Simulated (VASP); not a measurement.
# Te2Pt in VASP: further runs, part 2 of 3

VASP 6.6.1.

## 3. Single point, PBE+D3(BJ)

INCAR

```
PREC = Accurate
ENCUT = 400
EDIFF = 1E-6
ISMEAR = 0
SIGMA = 0.02
LREAL = False
LASPH = True
NELM = 120
ALGO = Normal
ISIF = 2
LWAVE = False
LCHARG = False
LDIPOL = True
IDIPOL = 3
DIPOL = 0.5 0.5 0.500
GGA = PE
IVDW = 12
NBANDS = 18
GGA_COMPAT = False
NELMDL = -8
```

KPOINTS

```
Automatic mesh
0
Gamma
  9 9 1
```

POSCAR

```
Te2Pt
1.0
    3.9740000000      0.0000000000      0.0000000000
   -1.9870000000      3.4415849546      0.0000000000
    0.0000000000      0.0000000000     31.4383923286
Te Pt
2 1
Direct
    0.6666666667      0.3333333333      0.4544187888
    0.3333333333      0.6666666667      0.5455812112
    0.0000000000      0.0000000000      0.5000000000
```

Potentials or basis: VASP PAW PBE potentials, release 64 (Te, Pt).

The run is started by

```
> cat potpaw_PBE.64/Te/POTCAR potpaw_PBE.64/Pt/POTCAR > POTCAR
> mpirun -np 1 vasp_std > vasp.out
```

OUTCAR:

```text
PREC = Accurate
   ENCUT = 400
   EDIFF = 1E-6
   ISMEAR = 0
   LREAL = False
   LASPH = True
   NELM = 120
   ISIF = 2
   GGA = PE
   IVDW = 12
   NELMDL = -8
 IVDW          = 12

 ion  position               nearest neighbor table
   1  0.667  0.333  0.454-   3 2.71   3 2.71   3 2.71   2 3.67   2 3.67   2 3.67
   2  0.333  0.667  0.546-   3 2.71   3 2.71   3 2.71   1 3.67   1 3.67   1 3.67
   3  0.000  0.000  0.500-   1 2.71   2 2.71   2 2.71   1 2.71   1 2.71   2 2.71

  LATTYP: Found a hexagonal cell.
 ALAT       =     3.9740000000
 C/A-ratio  =     7.9110197103

  Lattice vectors:

 A1 = (   3.9740000000,   0.0000000000,   0.0000000000)
 A2 = (  -1.9870000000,   3.4415849546,   0.0000000000)
 A3 = (   0.0000000000,   0.0000000000,  31.4383923286)

Analysis of symmetry for initial positions (statically):
=====================================================================
 Subroutine PRICEL returns:
 Original cell was already a primitive cell.

 Routine SETGRP: Setting up the symmetry group for a
 hexagonal supercell.

 Subroutine GETGRP returns: Found 12 space group operations
 (whereof 12 operations were pure point group operations)
 out of a pool of 24 trial point group operations.

The static configuration has the point symmetry D_3d.

Analysis of symmetry for dynamics (positions and initial velocities):
=====================================================================
 Subroutine PRICEL returns:
 Original cell was already a primitive cell.

 Routine SETGRP: Setting up the symmetry group for a
 hexagonal supercell.

 Subroutine GETGRP returns: Found 12 space group operations
 (whereof 12 operations were pure point group operations)
 out of a pool of 24 trial point group operations.

The dynamic configuration has the point symmetry D_3d.

 Subroutine INISYM returns: Found 12 space group operations
 (whereof 12 operations are pure point group operations),
 and found     1 'primitive' translations

----------------------------------------------------------------------------------------

                                     Primitive cell

  volume of cell :     429.9784

  direct lattice vectors                    reciprocal lattice vectors
     3.974000000  0.000000000  0.000000000     0.251635632  0.145281900  0.000000000
    -1.987000000  3.441584955  0.000000000     0.000000000  0.290563799  0.000000000
     0.000000000  0.000000000 31.438392329     0.000000000  0.000000000  0.031808242

  length of vectors
     3.974000000  3.974000000 31.438392329     0.290563799  0.290563799  0.031808242

  position of ions in fractional coordinates (direct lattice)
     0.666666667  0.333333333  0.454418789
     0.333333333  0.666666667  0.545581211
     0.000000000  0.000000000  0.500000000

  ion indices of the primitive-cell ions
   primitive index   ion index
                 1           1
                 2           2
                 3           3

----------------------------------------------------------------------------------------

 KPOINTS: Automatic mesh

Automatic generation of k-mesh.
 Grid dimensions read from file:
 generate k-points for:    9    9    1

 Generating k-lattice:

  Cartesian coordinates                     Fractional coordinates (reciprocal lattice)
[... 25 lines left out ...]
  0.444444  0.111111  0.000000      6.000000
  0.222222  0.222222  0.000000      6.000000
  0.333333  0.222222  0.000000     12.000000
  0.333333  0.333333  0.000000      2.000000
   k-points           NKPTS =     12   k-points in BZ     NKDIM =     12   number of bands    NBANDS=     18
   number of dos      NEDOS =    301   number of ions     NIONS =      3
   total plane-waves  NPLWV = 164640
   dimension x,y,z NGX =    28 NGY =   28 NGZ =  210
   dimension x,y,z NGXF=    56 NGYF=   56 NGZF=  420
   ions per type =               2   1
   NGX,Y,Z   is equivalent  to a cutoff of  11.71, 11.71, 11.10 a.u.
   NGXF,Y,Z  is equivalent  to a cutoff of  23.43, 23.43, 22.21 a.u.
 SYSTEM =  unknown system
   PREC   = accura    normal or accurate (medium, high low for compatibility)
   ISTART =      0    job   : 0-new  1-cont  2-samecut
   ICHARG =      2    charge: 1-file 2-atom 10-const
   ISPIN  =      1    spin polarized calculation?
   LNONCOLLINEAR =      F non collinear calculations
   LSORBIT =      F    spin-orbit coupling
   LASPH  =      T    aspherical Exc in radial PAW
   ENCUT  =  400.0 eV  29.40 Ry    5.42 a.u.   6.48  6.48 51.27*2*pi/ulx,y,z
   NELM   =    120;   NELMIN=  2; NELMDL= -8     # of ELM steps
   EDIFF  = 0.1E-05   stopping-criterion for ELM
   LREAL  =      F    real-space projection
   EDIFFG = 0.1E-04   stopping-criterion for IOM
   NSW    =      0    number of steps for IOM
   IBRION =     -1    ionic relax: 0-MD 1-quasi-New 2-CG
   NFREE  =      0    steps in history (QN), initial steepest desc. (CG)
   ISIF   =      2    stress and relaxation
   ISYM   =      2    0-nonsym 1-usesym 2-fastsym
   POTIM  = 0.5000    time-step for ionic-motion
   TEBEG  =    0.0;   TEEND  =   0.0 temperature during run
   PSTRESS=    0.0 pullay stress
   NELECT =      22.0000    total number of electrons
   NUPDOWN=      -1.0000    fix difference up-down
   EMIN   =  10.00;   EMAX   =-10.00  energy-range for DOS
   EFERMI =   0.00;   METHOD = LEGACY
   ISMEAR =     0;   SIGMA  =   0.02  broadening in eV -4-tet -1-fermi 0-gaus
   EFERMI_NEDOS =   21; number of points for ismear=-14 and -15
   IALGO  =     38    algorithm
   IMIX   =      4    mixing-type and parameters
     AMIX     =   0.40;   BMIX     =  1.00
     AMIX_MAG =   1.60;   BMIX_MAG =  1.00
  volume/ion in A,a.u.               =     143.33       967.21
  Fermi-wavevector in a.u.,A,eV,Ry     =   0.607762  1.148504  5.025646  0.369375
  Thomas-Fermi vector in A             =   1.662343
   LORBIT       =      0    0 simple, 1 ext, 2 COOP (PROOUT), +10 PAW based schemes
   GGA     = PE    functional components
   LHFCALC =     F    Hartree Fock is set to
   AEXX    =    0.0000 exact exchange contribution
   IVDW    =    12    specifies the selected vdW correction
   LEPSILON=     F    determine dielectric tensor
   LRPA    =     F    only Hartree local field effects (RPA)
 non-spin polarized calculation
 Gauss-broadening in eV      SIGMA  =   0.02
  energy-cutoff  :      400.00
  volume of cell :      429.98
 maximum number of plane-waves:      7915
 NGX is ok and might be reduce to    28

 number of electron      22.0000002 magnetization

 dipolmoment           0.000000      0.000000     -0.000000 electrons x Angstroem

 Free energy of the ion-electron system (eV)
  ---------------------------------------------------
  ext. energy  EPLUGINS =         0.00000000
  ---------------------------------------------------
  free energy    TOTEN  =       -13.47355567 eV

  energy without entropy =      -13.47355567  energy(sigma->0) =      -13.47355567

 E-fermi :  -2.3284     XC(G=0):  -2.2828

 val. band max:       -2.4234729308   @ k =   0.0000   0.0000   0.0000
 cond. band min:      -1.8271749845   @ k =   0.2222   0.2222   0.0000
 fundamental gap:      0.5962979463
 Fermi energy:        -2.3283651682

 k-point     1 :       0.0000    0.0000    0.0000
  band No.  band energies     occupation
      1     -15.3059      2.00000
      2     -13.4662      2.00000
      3      -7.6488      2.00000
      4      -7.4735      2.00000
      5      -7.4735      2.00000
      6      -5.8158      2.00000
[... 229 lines left out ...]
      5      -7.4455      2.00000
      6      -6.1722      2.00000
[... 10 lines left out ...]
     17       4.6335      0.00000
     18       5.0803      0.00000

------------------------ aborting loop because EDIFF is reached ----------------------------------------

 vacuum level on the upper side and lower side of the slab       (xc-potential included)        -0.010        -0.010

 Edisp (eV)   -1.03211

 E8    (eV) :    -0.5041

  FORCE on cell =-STRESS in cart. coord.  units (eV):
  Direction    XX          YY          ZZ          XY          YZ          ZX
  --------------------------------------------------------------------------------------
  -------------------------------------------------------------------------------------
  Total      -0.66205    -0.66205    -0.84167    -0.00000     0.00000     0.00000
  in kB      -2.46692    -2.46692    -3.13622    -0.00000     0.00000     0.00000
  external pressure =       -2.69 kB  Pullay stress =        0.00 kB

 VOLUME and BASIS-vectors are now :
 -----------------------------------------------------------------------------
  energy-cutoff  :      400.00
  volume of cell :      429.98
      direct lattice vectors                 reciprocal lattice vectors
     3.974000000  0.000000000  0.000000000     0.251635632  0.145281900  0.000000000
    -1.987000000  3.441584955  0.000000000     0.000000000  0.290563799  0.000000000
     0.000000000  0.000000000 31.438392329     0.000000000  0.000000000  0.031808242

 POSITION                                       TOTAL-FORCE (eV/Angst)
 -----------------------------------------------------------------------------------
      1.98700      1.14719     14.28620         0.000000     -0.000000      0.286411
     -0.00000      2.29439     17.15220        -0.000000      0.000000     -0.286411
      0.00000      0.00000     15.71920        -0.000000      0.000000      0.000000
 -----------------------------------------------------------------------------------
    total drift:                               -0.000000     -0.000000      0.000000

  FREE ENERGIE OF THE ION-ELECTRON SYSTEM (eV)
  ---------------------------------------------------
  free  energy   TOTEN  =       -14.5056706238 eV

  energy  without entropy=      -14.5056706238  energy(sigma->0) =      -14.50567062

 vacuum level on the upper side and lower side of the slab         2.198         2.198
```

It took 2.7 min on 1 thread of Intel Xeon 8481C, shared host; peak memory 0.45 GiB.

Results:

```
Free energy                : -14.5057 eV
Largest force              : 0.286 eV/Å
Band gap on the k mesh     : 0.60 eV (least direct gap 1.19 eV)
Dispersion energy per atom : -0.344 eV
```

Forces on the atoms (eV/Å):
```
Te   0.000  0.000  0.286
Te   0.000  0.000 -0.286
Pt   0.000  0.000  0.000
```

Caveat: spin-orbit coupling is left out, which moves the levels of the heavy elements.

## 4. Single point, PBE+D3(BJ)

INCAR

```
SYSTEM = Te2Pt
PREC = Accurate
ENCUT = 400
EDIFF = 1E-6
ISMEAR = 0
SIGMA = 0.02
LREAL = .FALSE.
LASPH = .TRUE.
NELM = 120
ALGO = Normal
ISIF = 2
LWAVE = .FALSE.
LCHARG = .TRUE.
LDIPOL = .TRUE.
IDIPOL = 3
DIPOL = 0.5 0.5 0.500
GGA = PE
IVDW = 12
LELF = .TRUE.
LVHAR = .TRUE.
LVACPOTAV = .TRUE.
NBANDS = 18
GGA_COMPAT = .FALSE.
NELMDL = -8
```

KPOINTS

```
Automatic mesh
0
G
  9 9 1
  0 0 0
```

POSCAR

```
Te2Pt
1.0
    3.9740000000      0.0000000000      0.0000000000
   -1.9870000000      3.4415849546      0.0000000000
    0.0000000000      0.0000000000     31.4383923286
Te Pt
2 1
Direct
    0.6666666667      0.3333333333      0.4575359966
    0.3333333333      0.6666666667      0.5424640034
    0.0000000000      0.0000000000      0.5000000000
```

Potentials or basis: VASP PAW PBE potentials, release 64 (Te, Pt).

The run is started by

```
> cat potpaw_PBE.64/Te/POTCAR potpaw_PBE.64/Pt/POTCAR > POTCAR
> mpirun -np 1 vasp_std > vasp.out
```

OUTCAR:

```text
SYSTEM = Te2Pt
   PREC = Accurate
   ENCUT = 400
   EDIFF = 1E-6
   ISMEAR = 0
   LREAL = .FALSE.
   LASPH = .TRUE.
   NELM = 120
   ISIF = 2
   GGA = PE
   IVDW = 12
   NELMDL = -8
 IVDW          = 12

 ion  position               nearest neighbor table
   1  0.667  0.333  0.458-   3 2.65   3 2.65   3 2.65   2 3.52   2 3.52   2 3.52
   2  0.333  0.667  0.542-   3 2.65   3 2.65   3 2.65   1 3.52   1 3.52   1 3.52
   3  0.000  0.000  0.500-   1 2.65   2 2.65   2 2.65   1 2.65   1 2.65   2 2.65

  LATTYP: Found a hexagonal cell.
 ALAT       =     3.9740000000
 C/A-ratio  =     7.9110197103

  Lattice vectors:

 A1 = (   3.9740000000,   0.0000000000,   0.0000000000)
 A2 = (  -1.9870000000,   3.4415849546,   0.0000000000)
 A3 = (   0.0000000000,   0.0000000000,  31.4383923286)

Analysis of symmetry for initial positions (statically):
=====================================================================
 Subroutine PRICEL returns:
 Original cell was already a primitive cell.

 Routine SETGRP: Setting up the symmetry group for a
 hexagonal supercell.

 Subroutine GETGRP returns: Found 12 space group operations
 (whereof 12 operations were pure point group operations)
 out of a pool of 24 trial point group operations.
[... 161 lines left out ...]

 k-point     1 :       0.0000    0.0000    0.0000
  band No.  band energies     occupation
      1     -15.7778      2.00000
      2     -13.4480      2.00000
      3      -8.0042      2.00000
      4      -8.0042      2.00000
      5      -7.8217      2.00000
      6      -6.1046      2.00000
[... 229 lines left out ...]
      5      -7.8224      2.00000
      6      -6.3936      2.00000
[... 10 lines left out ...]
     17       4.7197      0.00000
     18       4.8496      0.00000

------------------------ aborting loop because EDIFF is reached ----------------------------------------

 vacuum level on the upper side and lower side of the slab       (xc-potential included)        -0.119        -0.119

 Edisp (eV)   -1.04869

 E8    (eV) :    -0.5123

  FORCE on cell =-STRESS in cart. coord.  units (eV):
  Direction    XX          YY          ZZ          XY          YZ          ZX
  --------------------------------------------------------------------------------------
  -------------------------------------------------------------------------------------
  Total       1.72827     1.72827     2.21577     0.00000     0.00000    -0.00000
  in kB       6.43983     6.43983     8.25635     0.00000     0.00000    -0.00000
  external pressure =        7.05 kB  Pullay stress =        0.00 kB

 VOLUME and BASIS-vectors are now :
 -----------------------------------------------------------------------------
  energy-cutoff  :      400.00
  volume of cell :      429.98
      direct lattice vectors                 reciprocal lattice vectors
     3.974000000  0.000000000  0.000000000     0.251635632  0.145281900  0.000000000
    -1.987000000  3.441584955  0.000000000     0.000000000  0.290563799  0.000000000
     0.000000000  0.000000000 31.438392329     0.000000000  0.000000000  0.031808242

 POSITION                                       TOTAL-FORCE (eV/Angst)
 -----------------------------------------------------------------------------------
      1.98700      1.14719     14.38420        -0.000000      0.000000     -0.837855
     -0.00000      2.29439     17.05420         0.000000      0.000000      0.837855
      0.00000      0.00000     15.71920         0.000000      0.000000      0.000000
 -----------------------------------------------------------------------------------
    total drift:                               -0.000000      0.000000      0.000000

  FREE ENERGIE OF THE ION-ELECTRON SYSTEM (eV)
  ---------------------------------------------------
  free  energy   TOTEN  =       -14.4553999831 eV

  energy  without entropy=      -14.4553999831  energy(sigma->0) =      -14.45539998

 vacuum level on the upper side and lower side of the slab         2.226         2.226
```

OSZICAR:

```text
N       E                     dE             d eps       ncg     rms          rms(c)
DAV:   1     0.153002126376E+03    0.15300E+03   -0.57559E+03   432   0.680E+02
DAV:   2     0.405957473021E+01   -0.14894E+03   -0.14010E+03   676   0.132E+02
DAV:   3    -0.135692396091E+02   -0.17629E+02   -0.17273E+02   546   0.570E+01
[... 17 lines left out ...]
DAV:  21    -0.134067014345E+02   -0.66674E-05   -0.28466E-07   450   0.352E-03    0.278E-03
DAV:  22    -0.134067077717E+02   -0.63372E-05   -0.21665E-07   406   0.126E-03    0.175E-03
DAV:  23    -0.134067093488E+02   -0.15770E-05   -0.39116E-08   474   0.138E-03    0.757E-04
DAV:  24    -0.134067115616E+02   -0.22128E-05   -0.80538E-08   420   0.151E-03    0.261E-04
DAV:  25    -0.134067118756E+02   -0.31399E-06   -0.54670E-09   476   0.455E-04
   1 F= -.14455400E+02 E0= -.14455400E+02  d E =-.190038E-24
```

It took 1.7 min on 1 thread of Intel Xeon 8481C, shared host; peak memory 0.45 GiB.

Results:

| Quantity | Value |
| --- | --- |
| Free energy | -14.4554 eV |
| Largest force | 0.838 eV/Å |
| Band gap on the k mesh | 0.82 eV (least direct gap 1.00 eV) |
| Dispersion energy per atom | -0.350 eV |
| Ionisation potential of the upper face | 4.79 eV |

Forces on the atoms (eV/Å):
```
Te   0.000  0.000 -0.838
Te   0.000  0.000  0.838
Pt   0.000  0.000  0.000
```

Caveat: spin-orbit coupling is left out, which moves the levels of the heavy elements.

[end of part 2 of 3]
